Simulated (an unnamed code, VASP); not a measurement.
## One calculation of Ga4TeAs, two programs

INCAR

```
ALGO = Fast
EDIFF = 1E-6
EDIFFG = -0.04
ENCUT = 600
GGA = PE
IBRION = 2
ISIF = 3
ISMEAR = 0
LASPH = True
LCHARG = False
LREAL = False
LWAVE = False
NELM = 60
NSW = 90
PREC = Accurate
SIGMA = 0.1
```

KPOINTS

```
k-points
0
Gamma
  4 4 4
```

Contents of POSCAR:

```
Ga4TeAs
1.0
    4.0895247800      0.0000000000      0.0000000000
    0.0000000000      4.0895247800      0.0000000000
    0.0000000000      0.0000000000      7.1875988700
Ga Te As
4 1 1
Direct
    0.5000000000      0.0000000000      0.0000000000
    0.0000000000      0.5000000000      0.0000000000
    0.0000000000      0.0000000000      0.2737000000
    0.0000000000      0.0000000000      0.7263000000
    0.5000000000      0.5000000000      0.5000000000
    0.0000000000      0.0000000000      0.0000000000
```

Input for the unnamed code:

```yaml
crystal:
  lattice:
    - [4.08952478, 0.0, 0.0]
    - [0.0, 4.08952478, 0.0]
    - [0.0, 0.0, 7.18759887]
  atoms:
    - { symbol: Ga, position: [0.5, 0.0, 0.0] }
    - { symbol: Ga, position: [0.0, 0.5, 0.0] }
    - { symbol: Ga, position: [0.0, 0.0, 0.2737] }
    - { symbol: Ga, position: [0.0, 0.0, 0.7263] }
    - { symbol: Te, position: [0.5, 0.5, 0.5] }
    - { symbol: As, position: [0.0, 0.0, 0.0] }
basis:
  ecutwfc: 420
kpoints:
  mp_grid: { grid: [4, 4, 4] }
hamiltonian:
  xc: pbe
scf:
  occupations: { method: gaussian, width: 0.1 }
  lower_state_search: "off"
output:
  forces: true
  stress: true
  eigenvalues: true
relax:
  adjacent_minimum: "off"
  f_tol: 0.04
  max_steps: 70
  cell: { stress_tol: 0.4 }
```

Change from the starting cell: species swapped into the AlTlF4 type (P4/mmm, No. 123).

Alike in both runs: task relaxation of cell and atoms; functional PBE; k mesh 4 × 4 × 4; occupations gaussian, width 0.1 eV; no spin polarisation.

|  | VASP | unnamed code |
| --- | --- | --- |
| version | VASP 6.6.1 | unnamed code |
| potentials or method | VASP PAW PBE potentials, release 64 (Ga_d, Te, As), cutoff 600 eV | scalar-relativistic, plane waves, PAW |
| valence electrons in the cell | 63 | 83 |

The unnamed code gave:

| Property | Result |
| --- | --- |
| gap on the k mesh at the Fermi level, each at its own relaxed structure (eV) | none |
| relaxed volume (Å³/atom) | 33.89 |
| relaxed cell length with the largest relative difference (Å) | 5.151 |

**Question.** Estimate VASP's values.

**Answer.** gap on the k mesh at the Fermi level, each at its own relaxed structure (eV): none; relaxed volume (Å³/atom): 33.81; relaxed cell length with the largest relative difference (Å): 5.142.

A gap of «none» marks a metal or a gap that the smearing closes. VASP's potentials hold 63 valence electrons a cell and the unnamed code's 83, so a difference there can come from the potentials and not from the codes.

The k mesh is coarse, so the values compare programs but aren't converged. Spin-orbit coupling is off throughout. Noted on VASP's run: the volume moved by over 15 %.

Cost of the runs:

|  | unnamed code | VASP |
| --- | --- | --- |
| wall time | 116 s | not given |
| run on | 1 thread | 1 core |
| processor | Arm Neoverse V2 | Intel Xeon 6975P-C (Granite Rapids) |
| launch command | `dft run input.yaml --threads 1 --pin off --max-ram 2560MiB --backend cpu --events-out ev --progress --plain --runs-dir out` | `mpirun -np 1 vasp_std > vasp.out` |

Each time is that of a single run on a host shared with other jobs, which can slow it. The unnamed code's time covers its whole relaxation, of 13 steps. The unnamed code was a development build.
